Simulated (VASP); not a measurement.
# PaS (Fm-3m) in VASP: notebook

Runs on PaS. Level: PBE. Tasks: single point.

Everything below comes from runs of VASP 6.6.1. Logs are shortened: lines on timing, memory, paths and dates and some standing lists are left out, and cuts for length are marked.

### Step 1. The cell of the first run

Symmetry: Fm-3m, No. 225, cubic system. The conventional cell has a = 5.972 Å, b = 5.972 Å, c = 5.972 Å, α = 90.00°, β = 90.00°, γ = 90.00°. Within 3.9 Å of Pa (site symmetry m-3m) lie 6 S at 2.99 Å. Within 3.9 Å of S (site symmetry m-3m) lie 6 Pa at 2.99 Å.

### Step 2. Single point, PBE, collinear spin

Contents of INCAR:

```
SYSTEM = PaS
ALGO     = Normal         ! electronic algorithm
EDIFF    = 1E-6           ! SCF threshold, eV
ENCUT    = 520            ! plane-wave cutoff, eV
GGA      = PE             ! functional
ISIF     = 2              ! what is computed and relaxed
ISMEAR   = 0              ! smearing method
ISPIN    = 2              ! spin polarisation
LASPH    = .True.         ! aspherical terms in the spheres
LCHARG   = .True.         ! write CHGCAR
LELF     = .True.         ! ELF
LMAXMIX  = 6              ! l up to which the mixer works
LORBIT   = 11             ! projections on sites
LREAL    = .False.        ! projectors in reciprocal space
LVHAR    = .True.       
LWAVE    = .False.        ! write WAVECAR
MAGMOM   = 2 0            ! initial moments
NBANDS   = 20             ! bands
NELM     = 150            ! most SCF steps
PREC     = Accurate       ! precision mode
SIGMA    = 0.05           ! smearing width, eV
```

Contents of KPOINTS:

```
k-points
0
Gamma
  6 6 6
  0 0 0
```

Contents of POSCAR:

```
PaS
1.0
    0.0000000000      2.9858581818      2.9858581818
    2.9858581818      0.0000000000      2.9858581818
    2.9858581818      2.9858581818      0.0000000000
Pa S
1 1
Direct
    0.5000000000      0.5000000000      0.5000000000
    0.0000000000      0.0000000000      0.0000000000
```

Potentials or basis: VASP PAW PBE potentials, release 64 (Pa, S).

Command:

```bash
$ cat potpaw_PBE.64/Pa/POTCAR potpaw_PBE.64/S/POTCAR > POTCAR
$ mpirun -np 1 vasp_std > vasp.out
```

OUTCAR:

```text
SYSTEM = PaS
   EDIFF = 1E-6
   ENCUT = 520
   GGA = PE
   ISIF = 2
   ISMEAR = 0
   ISPIN = 2
   LASPH = .True.
   LORBIT = 11
   LREAL = .False.
   NELM = 150
   PREC = Accurate

 ion  position               nearest neighbor table
   1  0.500  0.500  0.500-   2 2.99   2 2.99   2 2.99   2 2.99   2 2.99   2 2.99
   2  0.000  0.000  0.000-   1 2.99   1 2.99   1 2.99   1 2.99   1 2.99   1 2.99

  LATTYP: Found a face centered cubic cell.
 ALAT       =     5.9717163636

  Lattice vectors:

 A1 = (   0.0000000000,   2.9858581818,   2.9858581818)
 A2 = (   2.9858581818,   0.0000000000,   2.9858581818)
 A3 = (   2.9858581818,   2.9858581818,   0.0000000000)

Analysis of symmetry for initial positions (statically):
=====================================================================
 Subroutine PRICEL returns:
 Original cell was already a primitive cell.

 Routine SETGRP: Setting up the symmetry group for a
 face centered cubic supercell.

 Subroutine GETGRP returns: Found 48 space group operations
 (whereof 48 operations were pure point group operations)
 out of a pool of 48 trial point group operations.

The static configuration has the point symmetry O_h .

Analysis of symmetry for dynamics (positions and initial velocities):
=====================================================================
 Subroutine PRICEL returns:
 Original cell was already a primitive cell.

 Routine SETGRP: Setting up the symmetry group for a
 face centered cubic supercell.

 Subroutine GETGRP returns: Found 48 space group operations
 (whereof 48 operations were pure point group operations)
 out of a pool of 48 trial point group operations.

The dynamic configuration has the point symmetry O_h .

Analysis of structural, dynamic, and magnetic symmetry:
=====================================================================
 Subroutine PRICEL returns:
 Original cell was already a primitive cell.

 Routine SETGRP: Setting up the symmetry group for a
 face centered cubic supercell.

 Subroutine GETGRP returns: Found 48 space group operations
 (whereof 48 operations were pure point group operations)
 out of a pool of 48 trial point group operations.

The overall configuration has the point symmetry O_h .

 Subroutine INISYM returns: Found 48 space group operations
 (whereof 48 operations are pure point group operations),
 and found     1 'primitive' translations

----------------------------------------------------------------------------------------

                                     Primitive cell

  volume of cell :      53.2399

  direct lattice vectors                    reciprocal lattice vectors
     0.000000000  2.985858182  2.985858182    -0.167456044  0.167456044  0.167456044
     2.985858182  0.000000000  2.985858182     0.167456044 -0.167456044  0.167456044
     2.985858182  2.985858182  0.000000000     0.167456044  0.167456044 -0.167456044

  length of vectors
     4.222641136  4.222641136  4.222641136     0.290042377  0.290042377  0.290042377

  position of ions in fractional coordinates (direct lattice)
     0.500000000  0.500000000  0.500000000
     0.000000000  0.000000000  0.000000000

  ion indices of the primitive-cell ions
   primitive index   ion index
                 1           1
                 2           2

----------------------------------------------------------------------------------------

 KPOINTS: k-points

Automatic generation of k-mesh.
 Grid dimensions read from file:
 generate k-points for:    6    6    6

 Generating k-lattice:

  Cartesian coordinates                     Fractional coordinates (reciprocal lattice)
    -0.027909341  0.027909341  0.027909341     0.166666667  0.000000000  0.000000000
     0.027909341 -0.027909341  0.027909341     0.000000000  0.166666667  0.000000000
     0.027909341  0.027909341 -0.027909341     0.000000000  0.000000000  0.166666667

  Length of vectors
     0.048340396  0.048340396  0.048340396

  Shift w.r.t. Gamma in fractional coordinates (k-lattice)
     0.000000000  0.000000000  0.000000000

 Subroutine IBZKPT returns following result:
 ===========================================

 Found     16 irreducible k-points:

 Following reciprocal coordinates:
            Coordinates               Weight
  0.000000  0.000000  0.000000      1.000000
  0.166667  0.000000  0.000000      8.000000
  0.333333  0.000000  0.000000      8.000000
  0.500000  0.000000  0.000000      4.000000
  0.166667  0.166667  0.000000      6.000000
  0.333333  0.166667  0.000000     24.000000
[... 8 lines left out ...]
 -0.333333  0.333333  0.166667     24.000000
 -0.333333  0.500000  0.166667     12.000000
   k-points           NKPTS =     16   k-points in BZ     NKDIM =     16   number of bands    NBANDS=     20
   number of dos      NEDOS =    301   number of ions     NIONS =      2
   total plane-waves  NPLWV =  32768
   dimension x,y,z NGX =    32 NGY =   32 NGZ =   32
   dimension x,y,z NGXF=    64 NGYF=   64 NGZF=   64
   ions per type =               1   1
   NGX,Y,Z   is equivalent  to a cutoff of  12.60, 12.60, 12.60 a.u.
   NGXF,Y,Z  is equivalent  to a cutoff of  25.20, 25.20, 25.20 a.u.
 SYSTEM =  PaS
   PREC   = accura    normal or accurate (medium, high low for compatibility)
   ISTART =      0    job   : 0-new  1-cont  2-samecut
   ICHARG =      2    charge: 1-file 2-atom 10-const
   ISPIN  =      2    spin polarized calculation?
   LNONCOLLINEAR =      F non collinear calculations
   LSORBIT =      F    spin-orbit coupling
   LASPH  =      T    aspherical Exc in radial PAW
   ENCUT  =  520.0 eV  38.22 Ry    6.18 a.u.   7.85  7.85  7.85*2*pi/ulx,y,z
   NELM   =    150;   NELMIN=  2; NELMDL= -5     # of ELM steps
   EDIFF  = 0.1E-05   stopping-criterion for ELM
   LREAL  =      F    real-space projection
   EDIFFG = 0.1E-04   stopping-criterion for IOM
   NSW    =      0    number of steps for IOM
   IBRION =     -1    ionic relax: 0-MD 1-quasi-New 2-CG
   NFREE  =      0    steps in history (QN), initial steepest desc. (CG)
   ISIF   =      2    stress and relaxation
   ISYM   =      2    0-nonsym 1-usesym 2-fastsym
   POTIM  = 0.5000    time-step for ionic-motion
   TEBEG  =    0.0;   TEEND  =   0.0 temperature during run
   PSTRESS=    0.0 pullay stress
   NELECT =      19.0000    total number of electrons
   NUPDOWN=      -1.0000    fix difference up-down
   EMIN   =  10.00;   EMAX   =-10.00  energy-range for DOS
   EFERMI =   0.00;   METHOD = LEGACY
   ISMEAR =     0;   SIGMA  =   0.05  broadening in eV -4-tet -1-fermi 0-gaus
   EFERMI_NEDOS =   21; number of points for ismear=-14 and -15
   IALGO  =     38    algorithm
   IMIX   =      4    mixing-type and parameters
     AMIX     =   0.40;   BMIX     =  1.00
     AMIX_MAG =   1.60;   BMIX_MAG =  1.00
  volume/ion in A,a.u.               =      26.62       179.64
  Fermi-wavevector in a.u.,A,eV,Ry     =   1.161217  2.194383 18.346446  1.348426
  Thomas-Fermi vector in A             =   2.297792
   LORBIT       =     11    0 simple, 1 ext, 2 COOP (PROOUT), +10 PAW based schemes
   GGA     = PE    functional components
   LHFCALC =     F    Hartree Fock is set to
   AEXX    =    0.0000 exact exchange contribution
   IVDW    =     0    specifies the selected vdW correction
   LEPSILON=     F    determine dielectric tensor
   LRPA    =     F    only Hartree local field effects (RPA)
 spin polarized calculation
 Gauss-broadening in eV      SIGMA  =   0.05
  energy-cutoff  :      520.00
  volume of cell :       53.24
 maximum number of plane-waves:      1459
   NGX = 15   NGY = 15   NGZ = 15

 number of electron      18.9999999 magnetization       0.8065562

 Free energy of the ion-electron system (eV)
  ---------------------------------------------------
  ext. energy  EPLUGINS =         0.00000000
  ---------------------------------------------------
  free energy    TOTEN  =       -15.89568019 eV

  energy without entropy =      -15.88661147  energy(sigma->0) =      -15.89114583

 E-fermi :   8.6665     XC(G=0): -10.3427

 val. band max:        8.6650600278   @ k =   0.0000   0.0000   0.0000
 cond. band min:       8.6676766761   @ k =   0.5000   0.1667   0.0000
 fundamental gap:      0.0026166482
 Fermi energy:         8.6665009101

 spin component 1

 k-point     1 :       0.0000    0.0000    0.0000
  band No.  band energies     occupation
      1     -34.1275      1.00000
      2     -10.3933      1.00000
      3     -10.3933      1.00000
      4     -10.3933      1.00000
      5      -5.6585      1.00000
      6       4.8355      1.00000
[... 12 lines left out ...]
     19      10.1264      0.00000
     20      10.1264      0.00000
[... 323 lines left out ...]
 k-point    16 :      -0.3333    0.5000    0.1667
  band No.  band energies     occupation
      1     -34.1010      1.00000
      2     -10.8091      1.00000
      3     -10.6634      1.00000
      4     -10.6491      1.00000
      5      -5.1024      1.00000
      6       3.7753      1.00000
[... 12 lines left out ...]
     19      12.0875      0.00000
     20      12.7293      0.00000
 Fermi energy:         8.6665009101

 spin component 2

 k-point     1 :       0.0000    0.0000    0.0000
  band No.  band energies     occupation
      1     -33.7323      1.00000
      2     -10.0832      1.00000
      3     -10.0832      1.00000
      4     -10.0832      1.00000
      5      -5.6536      1.00000
      6       4.8707      1.00000
[... 12 lines left out ...]
     19      10.3970      0.00000
     20      10.3970      0.00000
[... 323 lines left out ...]
 k-point    16 :      -0.3333    0.5000    0.1667
  band No.  band energies     occupation
      1     -33.7053      1.00000
      2     -10.5048      1.00000
      3     -10.3568      1.00000
      4     -10.3485      1.00000
      5      -5.1052      1.00000
      6       3.8377      1.00000
[... 12 lines left out ...]
     19      12.2927      0.00000
     20      13.0057      0.00000

------------------------ aborting loop because EDIFF is reached ----------------------------------------

  FORCE on cell =-STRESS in cart. coord.  units (eV):
  Direction    XX          YY          ZZ          XY          YZ          ZX
  --------------------------------------------------------------------------------------
  -------------------------------------------------------------------------------------
  Total       -6.0760913     -6.0760913     -6.0760913     -0.0000000      0.0000000      0.0000000
  in kB     -182.8510039   -182.8510039   -182.8510039     -0.0000000      0.0000000      0.0000000
  external PRESSURE =    -182.8510039 kB  Pullay stress =       0.0000000 kB

 VOLUME and BASIS-vectors are now :
 -----------------------------------------------------------------------------
  energy-cutoff  :      520.00
  volume of cell :       53.24
      direct lattice vectors                 reciprocal lattice vectors
     0.000000000  2.985858182  2.985858182    -0.167456044  0.167456044  0.167456044
     2.985858182  0.000000000  2.985858182     0.167456044 -0.167456044  0.167456044
     2.985858182  2.985858182  0.000000000     0.167456044  0.167456044 -0.167456044

 POSITION                                       TOTAL-FORCE (eV/Angst)
 -----------------------------------------------------------------------------------
      2.98586      2.98586      2.98586        -0.000000     -0.000000     -0.000000
      0.00000      0.00000      0.00000         0.000000      0.000000      0.000000
 -----------------------------------------------------------------------------------
    total drift:                                0.000000     -0.000000      0.000000

  FREE ENERGIE OF THE ION-ELECTRON SYSTEM (eV)
  ---------------------------------------------------
  free  energy   TOTEN  =       -15.8956801919 eV

  energy  without entropy=      -15.8866114739  energy(sigma->0) =      -15.89114583

 total charge

# of ion       s       p       d       f       tot
--------------------------------------------------
    1        2.084   5.820   0.926   1.513  10.343
    2        1.316   2.350   0.000   0.000   3.666
--------------------------------------------------
tot          3.400   8.170   0.926   1.513  14.010

 magnetization (x)

# of ion       s       p       d       f       tot
--------------------------------------------------
    1        0.008   0.011   0.062   0.618   0.698
    2       -0.002  -0.026   0.000   0.000  -0.028
--------------------------------------------------
tot          0.006  -0.015   0.062   0.618   0.670
```

Run time: 19 s. Hardware: 1 thread of Intel Xeon 6975P-C (Granite Rapids), shared host; peak memory 0.21 GiB.

What came out:

| Quantity | Value |
| --- | --- |
| Free energy | -15.8957 eV |
| Pressure | -18.3 GPa |
| Net moment | 0.81 μB per cell |
| Site moments | Pa +0.70; S -0.03 μB |
| Valence electrons inside the program's atomic spheres | Pa 10.34; S 3.67 |

Levels at points of the mesh, in eV from the Fermi level:
Spin up:
```
           k point  band 8  band 9  band 10  band 11  band 12  band 13
(0.00, 0.00, 0.00)   -3.83   -0.26    -0.26    -0.26    -0.15    -0.09
(0.50, 0.00, 0.00)   -5.00   -0.20    -0.05    -0.05     0.46     0.46
(0.50, 0.50, 0.00)   -3.85   -2.21     0.13     0.26     0.35     0.35
```
Spin down:
| k point | band 7 | band 8 | band 9 | band 10 | band 11 | band 12 |
| --- | --- | --- | --- | --- | --- | --- |
| (0.00, 0.00, 0.00) | -3.80 | -3.80 | 0.00 | 0.00 | 0.00 | 0.05 |
| (0.50, 0.00, 0.00) | -4.95 | -4.95 | 0.04 | 0.41 | 0.41 | 0.78 |
| (0.50, 0.50, 0.00) | -3.81 | -3.81 | -2.01 | 0.55 | 0.65 | 0.77 |

Caveat: the cell stands under tension; spin-orbit coupling is left out, which moves the levels of the heavy elements.

(Part 1 of 2 ends here.)
